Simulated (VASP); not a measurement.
# Sb2S3 (Pnma) in VASP: relaxation of cell and atoms with PBE

Aim: the relaxation of cell and atoms of Sb2S3 with PBE.

Program: VASP 6.6.1. These are calculated values, not measurements. Logs are shortened: lines on timing, memory, paths and dates and some standing lists are left out, and cuts for length are marked.

### 1 The cell of the first run

The structure is orthorhombic, space group Pnma (No. 62). Conventional cell: a = 11.800 Å, b = 3.845 Å, c = 11.367 Å, α = 90.00°, β = 90.00°, γ = 90.00°. Within 3.2 Å of Sb (site symmetry m) lie 5 S at 2.46 to 2.84 Å. Sb (site symmetry m) has 6 S at 2.52 to 3.25 Å within 3.3 Å. S (site symmetry m) has 5 Sb at 2.54 to 3.53 Å and 3 S at 3.52 to 3.55 Å within 3.6 Å. S (site symmetry m) has 5 Sb at 2.46 to 3.18 Å within 3.2 Å. Within 3.3 Å of S (site symmetry m) lie 3 Sb at 2.52 to 2.69 Å.

### 2 Relaxation of cell and atoms, PBE

The input, INCAR:

```
SYSTEM = Sb2S3
ALGO = Normal ; EDIFF = 1E-7
EDIFFG = -0.02 ; ENCUT = 500
GGA = PE ; GGA_COMPAT = .FALSE.
IBRION = 2 ; ISIF = 3
ISMEAR = 0 ; LASPH = .TRUE.
LCHARG = .FALSE. ; LREAL = .FALSE.
LWAVE = .FALSE. ; NELM = 120
NELMIN = 4 ; NSW = 70
PREC = Accurate ; SIGMA = 0.02
```

The input, KPOINTS:

```
k-points
0
G
  2 6 2
  0 0 0
```

The input, POSCAR:

```
Sb2S3
1.0
   11.8001184500      0.0000000000      0.0000000000
    0.0000000000      3.8447330000      0.0000000000
    0.0000000000      0.0000000000     11.3671407700
Sb S
8 12
Direct
    0.8573504100      0.7500000000      0.4655836200
    0.1426496100      0.2500000000      0.5344163800
    0.6426495900      0.2500000000      0.9655836200
    0.3573504100      0.7500000000      0.0344163800
    0.9669436200      0.2500000000      0.1730826600
    0.0330564000      0.7500000000      0.8269173500
    0.5330563800      0.7500000000      0.6730826500
    0.4669435900      0.2500000000      0.3269173200
    0.8759271500      0.7500000000      0.0614694900
    0.1240728400      0.2500000000      0.9385305000
    0.6240728500      0.2500000000      0.5614695000
    0.3759271500      0.7500000000      0.4385305000
    0.0485414500      0.7500000000      0.3792320500
    0.9514585700      0.2500000000      0.6207679500
    0.4514585400      0.2500000000      0.8792320500
    0.5485414300      0.7500000000      0.1207679600
    0.3002492800      0.2500000000      0.1885476100
    0.6997507200      0.7500000000      0.8114523900
    0.1997507400      0.7500000000      0.6885476100
    0.8002492800      0.2500000000      0.3114523900
```

Potentials or basis: VASP PAW PBE potentials, release 64 (Sb, S).

The run is started by

```console
cat potpaw_PBE.64/Sb/POTCAR potpaw_PBE.64/S/POTCAR > POTCAR
mpirun -np 1 vasp_std > vasp.out
```

OUTCAR:

```text
SYSTEM = Sb2S3
   EDIFF = 1E-7
   EDIFFG = -0.02
   ENCUT = 500
   GGA = PE
   IBRION = 2
   ISIF = 3
   ISMEAR = 0
   LASPH = .TRUE.
   LREAL = .FALSE.
   NELM = 120
   NELMIN = 4
   NSW = 70
   PREC = Accurate

 ion  position               nearest neighbor table
   1  0.857  0.750  0.466-  13 2.46  20 2.69  20 2.69  14 2.84  14 2.84
   2  0.143  0.250  0.534-  14 2.46  19 2.69  19 2.69  13 2.84  13 2.84
   3  0.643  0.250  0.966-  15 2.46  18 2.69  18 2.69  16 2.84  16 2.84
   4  0.357  0.750  0.034-  16 2.46  17 2.69  17 2.69  15 2.84  15 2.84
   5  0.967  0.250  0.173-  20 2.52   9 2.54   9 2.54  13 3.18  13 3.18  10 3.25
   6  0.033  0.750  0.827-  19 2.52  10 2.54  10 2.54  14 3.18  14 3.18   9 3.25
   7  0.533  0.750  0.673-  18 2.52  11 2.54  11 2.54  15 3.18  15 3.18  12 3.25
   8  0.467  0.250  0.327-  17 2.52  12 2.54  12 2.54  16 3.18  16 3.18  11 3.25
   9  0.876  0.750  0.061-   5 2.54   5 2.54   6 3.25
  10  0.124  0.250  0.939-   6 2.54   6 2.54   5 3.25
  11  0.624  0.250  0.561-   7 2.54   7 2.54   8 3.25
  12  0.376  0.750  0.439-   8 2.54   8 2.54   7 3.25
  13  0.049  0.750  0.379-   1 2.46   2 2.84   2 2.84   5 3.18   5 3.18
  14  0.951  0.250  0.621-   2 2.46   1 2.84   1 2.84   6 3.18   6 3.18
  15  0.451  0.250  0.879-   3 2.46   4 2.84   4 2.84   7 3.18   7 3.18
  16  0.549  0.750  0.121-   4 2.46   3 2.84   3 2.84   8 3.18   8 3.18
  17  0.300  0.250  0.189-   8 2.52   4 2.69   4 2.69
  18  0.700  0.750  0.811-   7 2.52   3 2.69   3 2.69
  19  0.200  0.750  0.689-   6 2.52   2 2.69   2 2.69
  20  0.800  0.250  0.311-   5 2.52   1 2.69   1 2.69

  LATTYP: Found a simple orthorhombic cell.
 ALAT       =     3.8447330000
 B/A-ratio  =     2.9565488085
 C/A-ratio  =     3.0691646078

  Lattice vectors:

 A1 = (   0.0000000000,   3.8447330000,   0.0000000000)
 A2 = (   0.0000000000,   0.0000000000,  11.3671407700)
 A3 = (  11.8001184500,   0.0000000000,   0.0000000000)

Analysis of symmetry for initial positions (statically):
=====================================================================
 Subroutine PRICEL returns:
 Original cell was already a primitive cell.

 Routine SETGRP: Setting up the symmetry group for a
 simple orthorhombic supercell.

 Subroutine GETGRP returns: Found  8 space group operations
 (whereof  2 operations were pure point group operations)
 out of a pool of  8 trial point group operations.

The static configuration has the point symmetry S_2 .
 The point group associated with its full space group is D_2h.

Analysis of symmetry for dynamics (positions and initial velocities):
=====================================================================
 Subroutine PRICEL returns:
 Original cell was already a primitive cell.

 Routine SETGRP: Setting up the symmetry group for a
 simple orthorhombic supercell.

 Subroutine GETGRP returns: Found  8 space group operations
 (whereof  2 operations were pure point group operations)
 out of a pool of  8 trial point group operations.

The dynamic configuration has the point symmetry S_2 .
 The point group associated with its full space group is D_2h.

 Subroutine INISYM returns: Found  8 space group operations
 (whereof  2 operations are pure point group operations),
 and found     1 'primitive' translations

----------------------------------------------------------------------------------------

                                     Primitive cell

  volume of cell :     515.7079

  direct lattice vectors                    reciprocal lattice vectors
    11.800118450  0.000000000  0.000000000     0.084744912  0.000000000  0.000000000
     0.000000000  3.844733000  0.000000000     0.000000000  0.260096085  0.000000000
     0.000000000  0.000000000 11.367140770     0.000000000  0.000000000  0.087972870

  length of vectors
    11.800118450  3.844733000 11.367140770     0.084744912  0.260096085  0.087972870

  position of ions in fractional coordinates (direct lattice)
     0.857350410  0.750000000  0.465583620
     0.142649610  0.250000000  0.534416380
     0.642649590  0.250000000  0.965583620
     0.357350410  0.750000000  0.034416380
     0.966943620  0.250000000  0.173082660
     0.033056400  0.750000000  0.826917350
[... 12 lines left out ...]
     0.199750740  0.750000000  0.688547610
     0.800249280  0.250000000  0.311452390

  ion indices of the primitive-cell ions
   primitive index   ion index
                 1           1
                 2           2
                 3           3
                 4           4
                 5           5
                 6           6
[... 12 lines left out ...]
                19          19
                20          20

----------------------------------------------------------------------------------------

 KPOINTS: k-points

Automatic generation of k-mesh.
 Grid dimensions read from file:
 generate k-points for:    2    6    2

 Generating k-lattice:

  Cartesian coordinates                     Fractional coordinates (reciprocal lattice)
     0.042372456  0.000000000  0.000000000     0.500000000  0.000000000  0.000000000
     0.000000000  0.043349347  0.000000000     0.000000000  0.166666667  0.000000000
     0.000000000  0.000000000  0.043986435     0.000000000  0.000000000  0.500000000

  Length of vectors
     0.042372456  0.043349347  0.043986435

  Shift w.r.t. Gamma in fractional coordinates (k-lattice)
     0.000000000  0.000000000  0.000000000

 Subroutine IBZKPT returns following result:
 ===========================================

 Found     16 irreducible k-points:

 Following reciprocal coordinates:
            Coordinates               Weight
  0.000000  0.000000  0.000000      1.000000
  0.500000  0.000000  0.000000      1.000000
  0.000000  0.166667  0.000000      2.000000
  0.500000  0.166667  0.000000      2.000000
  0.000000  0.333333  0.000000      2.000000
  0.500000  0.333333  0.000000      2.000000
[... 8 lines left out ...]
  0.000000  0.500000  0.500000      1.000000
  0.500000  0.500000  0.500000      1.000000
   k-points           NKPTS =     16   k-points in BZ     NKDIM =     16   number of bands    NBANDS=     67
   number of dos      NEDOS =    301   number of ions     NIONS =     20
   total plane-waves  NPLWV = 211680
   dimension x,y,z NGX =    90 NGY =   28 NGZ =   84
   dimension x,y,z NGXF=   180 NGYF=   56 NGZF=  168
   ions per type =               8  12
   NGX,Y,Z   is equivalent  to a cutoff of  12.68, 12.11, 12.29 a.u.
   NGXF,Y,Z  is equivalent  to a cutoff of  25.36, 24.21, 24.57 a.u.
 SYSTEM =  Sb2S3
   PREC   = accura    normal or accurate (medium, high low for compatibility)
   ISTART =      0    job   : 0-new  1-cont  2-samecut
   ICHARG =      2    charge: 1-file 2-atom 10-const
   ISPIN  =      1    spin polarized calculation?
   LNONCOLLINEAR =      F non collinear calculations
   LSORBIT =      F    spin-orbit coupling
   LASPH  =      T    aspherical Exc in radial PAW
   ENCUT  =  500.0 eV  36.75 Ry    6.06 a.u.  21.51  7.01 20.72*2*pi/ulx,y,z
   NELM   =    120;   NELMIN=  4; NELMDL= -5     # of ELM steps
   EDIFF  = 0.1E-06   stopping-criterion for ELM
   LREAL  =      F    real-space projection
   EDIFFG = -.2E-01   stopping-criterion for IOM
   NSW    =     70    number of steps for IOM
   IBRION =      2    ionic relax: 0-MD 1-quasi-New 2-CG
   NFREE  =      1    steps in history (QN), initial steepest desc. (CG)
   ISIF   =      3    stress and relaxation
   ISYM   =      2    0-nonsym 1-usesym 2-fastsym
   POTIM  = 0.5000    time-step for ionic-motion
   TEBEG  =    0.0;   TEEND  =   0.0 temperature during run
   PSTRESS=    0.0 pullay stress
   NELECT =     112.0000    total number of electrons
   NUPDOWN=      -1.0000    fix difference up-down
   EMIN   =  10.00;   EMAX   =-10.00  energy-range for DOS
   EFERMI =   0.00;   METHOD = LEGACY
   ISMEAR =     0;   SIGMA  =   0.02  broadening in eV -4-tet -1-fermi 0-gaus
   EFERMI_NEDOS =   21; number of points for ismear=-14 and -15
   IALGO  =     38    algorithm
   IMIX   =      4    mixing-type and parameters
     AMIX     =   0.40;   BMIX     =  1.00
     AMIX_MAG =   1.60;   BMIX_MAG =  1.00
  volume/ion in A,a.u.               =      25.79       174.01
  Fermi-wavevector in a.u.,A,eV,Ry     =   0.984040  1.859567 13.175003  0.968335
  Thomas-Fermi vector in A             =   2.115243
   LORBIT       =      0    0 simple, 1 ext, 2 COOP (PROOUT), +10 PAW based schemes
   GGA     = PE    functional components
   LHFCALC =     F    Hartree Fock is set to
   AEXX    =    0.0000 exact exchange contribution
   IVDW    =     0    specifies the selected vdW correction
   LEPSILON=     F    determine dielectric tensor
   LRPA    =     F    only Hartree local field effects (RPA)
 conjugate gradient relaxation of ions
 non-spin polarized calculation
 Gauss-broadening in eV      SIGMA  =   0.02
  energy-cutoff  :      500.00
  volume of cell :      515.71
 maximum number of plane-waves:     13156
 NGX is ok and might be reduce to    90

--------------------------------------- Ionic step        1  -------------------------------------------

 number of electron     111.9999992 magnetization

 Free energy of the ion-electron system (eV)
  ---------------------------------------------------
  ext. energy  EPLUGINS =         0.00000000
  ---------------------------------------------------
  free energy    TOTEN  =       -87.71623172 eV

  energy without entropy =      -87.71623172  energy(sigma->0) =      -87.71623172

------------------------ aborting loop because EDIFF is reached ----------------------------------------

  FORCE on cell =-STRESS in cart. coord.  units (eV):
  Direction    XX          YY          ZZ          XY          YZ          ZX
  --------------------------------------------------------------------------------------
  -------------------------------------------------------------------------------------
  Total        4.7535402      4.1364322      3.3260997      0.0000000     -0.0000000      0.0000000
  in kB       14.7680774     12.8508751     10.3333718      0.0000000     -0.0000000      0.0000000
  external PRESSURE =      12.6507748 kB  Pullay stress =       0.0000000 kB
[... 143 lines left out ...]
  FREE ENERGIE OF THE ION-ELECTRON SYSTEM (eV)
  ---------------------------------------------------
  free  energy   TOTEN  =       -87.7608629078 eV

  energy  without entropy=      -87.7608629077  energy(sigma->0) =      -87.76086291

[... ionic steps 4 to 12 ...]

--------------------------------------- Ionic step       13  -------------------------------------------

 number of electron     111.9999998 magnetization

------------------------ aborting loop because EDIFF is reached ----------------------------------------
[... 103 lines left out ...]
--------------------------------------- Ionic step       15  -------------------------------------------

 number of electron     111.9999995 magnetization

 Free energy of the ion-electron system (eV)
  ---------------------------------------------------
  ext. energy  EPLUGINS =         0.00000000
  ---------------------------------------------------
  free energy    TOTEN  =       -87.78277619 eV

  energy without entropy =      -87.78277619  energy(sigma->0) =      -87.78277619

 E-fermi :   4.4924     XC(G=0):  -9.0340

 val. band max:        4.3659261138   @ k =   0.5000   0.0000   0.0000
 cond. band min:       5.6900185363   @ k =   0.0000   0.0000   0.5000
 fundamental gap:      1.3240924225
 Fermi energy:         4.4924225714

 k-point     1 :       0.0000    0.0000    0.0000
  band No.  band energies     occupation
      1      -9.5789      2.00000
      2      -9.4201      2.00000
      3      -8.9394      2.00000
      4      -8.8359      2.00000
      5      -8.6374      2.00000
      6      -8.5149      2.00000
[... 1156 lines left out ...]
  FREE ENERGIE OF THE ION-ELECTRON SYSTEM (eV)
  ---------------------------------------------------
  free  energy   TOTEN  =       -87.7827761903 eV

  energy  without entropy=      -87.7827761903  energy(sigma->0) =      -87.78277619

 reached required accuracy - stopping structural energy minimisation
```

Wall time 59 min (1 thread of Intel Xeon 6975P-C (Granite Rapids), shared host); peak memory 0.73 GiB.

What came out:

| Quantity | Value |
| --- | --- |
| Free energy | -87.7828 eV |
| Relaxed volume | 26.26 Å³/atom |
| Relaxed cell | a = 12.078 Å, b = 3.869 Å, c = 11.238 Å, α = 90.00°, β = 90.00°, γ = 90.00° |
| Space group after relaxing (to 0.1 Å) | Pnma (No. 62) |
| Energy gained by relaxing | 3.3 meV/atom |
| Ionic steps | 15 |
| Pressure after relaxing | 0.0 GPa |
| Largest force after relaxing | 0.018 eV/Å |
| Band gap on the k mesh | 1.32 eV (least direct gap 1.41 eV) |

Forces in eV/Å, atoms in the order of the input:
```
Sb   0.017  0.000  0.004
Sb  -0.017  0.000 -0.004
Sb  -0.017  0.000  0.004
Sb   0.017  0.000 -0.004
Sb  -0.012  0.000  0.000
Sb   0.012  0.000  0.000
Sb   0.012  0.000  0.000
Sb  -0.012  0.000  0.000
S   -0.010  0.000 -0.006
S    0.010  0.000  0.006
S    0.010  0.000 -0.006
S   -0.010  0.000  0.006
S    0.008  0.000  0.015
S   -0.008  0.000 -0.015
S   -0.008  0.000  0.015
S    0.008  0.000 -0.015
S    0.001  0.000  0.009
S   -0.001  0.000 -0.009
S   -0.001  0.000  0.009
S    0.001  0.000 -0.009
```

The path:
| step | energy change (eV) | largest force (eV/Å) | pressure (GPa) | volume (Å³) |
| --- | --- | --- | --- | --- |
| 1 | 0.0000 | 0.2624 | 1.27 | 515.71 |
| 2 | -0.0120 | 0.2262 | -1.07 | 531.05 |
| 3 | -0.0446 | 0.0671 | -0.03 | 523.86 |
| 4 | -0.0477 | 0.0691 | -0.02 | 523.82 |
| 5 | -0.0529 | 0.0740 | 0.01 | 523.70 |
| 6 | -0.0533 | 0.0947 | 0.02 | 523.65 |
| 7 | -0.0558 | 0.0779 | 0.01 | 523.79 |
| 8 | -0.0595 | 0.0844 | -0.01 | 524.23 |
| 9 | -0.0619 | 0.0399 | 0.02 | 524.27 |
| 10 | -0.0626 | 0.0441 | 0.05 | 524.31 |
| 11 | -0.0638 | 0.0266 | -0.05 | 525.16 |
| 12 | -0.0640 | 0.0337 | -0.12 | 525.66 |
| 13 | -0.0649 | 0.0276 | -0.08 | 525.48 |
| 14 | -0.0661 | 0.0232 | 0.03 | 524.94 |
| 15 | -0.0665 | 0.0178 | 0.02 | 525.11 |

Final structure:
```yaml
crystal:
  lattice:
    - [12.07807, 0.00000, 0.00000]
    - [0.00000, 3.86855, 0.00000]
    - [0.00000, 0.00000, 11.23849]
  atoms:
    - { symbol: Sb, position: [0.85824, 0.75000, 0.46673] }
    - { symbol: Sb, position: [0.14176, 0.25000, 0.53327] }
    - { symbol: Sb, position: [0.64176, 0.25000, 0.96673] }
    - { symbol: Sb, position: [0.35824, 0.75000, 0.03327] }
    - { symbol: Sb, position: [0.96659, 0.25000, 0.17252] }
    - { symbol: Sb, position: [0.03341, 0.75000, 0.82748] }
    - { symbol: Sb, position: [0.53341, 0.75000, 0.67252] }
    - { symbol: Sb, position: [0.46659, 0.25000, 0.32748] }
    - { symbol: S, position: [0.87612, 0.75000, 0.05790] }
    - { symbol: S, position: [0.12388, 0.25000, 0.94210] }
    - { symbol: S, position: [0.62388, 0.25000, 0.55790] }
    - { symbol: S, position: [0.37612, 0.75000, 0.44210] }
    - { symbol: S, position: [0.04519, 0.75000, 0.37489] }
    - { symbol: S, position: [0.95481, 0.25000, 0.62511] }
    - { symbol: S, position: [0.45481, 0.25000, 0.87489] }
    - { symbol: S, position: [0.54519, 0.75000, 0.12511] }
    - { symbol: S, position: [0.30013, 0.25000, 0.18771] }
    - { symbol: S, position: [0.69987, 0.75000, 0.81229] }
    - { symbol: S, position: [0.19987, 0.75000, 0.68771] }
    - { symbol: S, position: [0.80013, 0.25000, 0.31229] }
```

Caveat: spin-orbit coupling is left out, which moves the levels of the heavy elements.
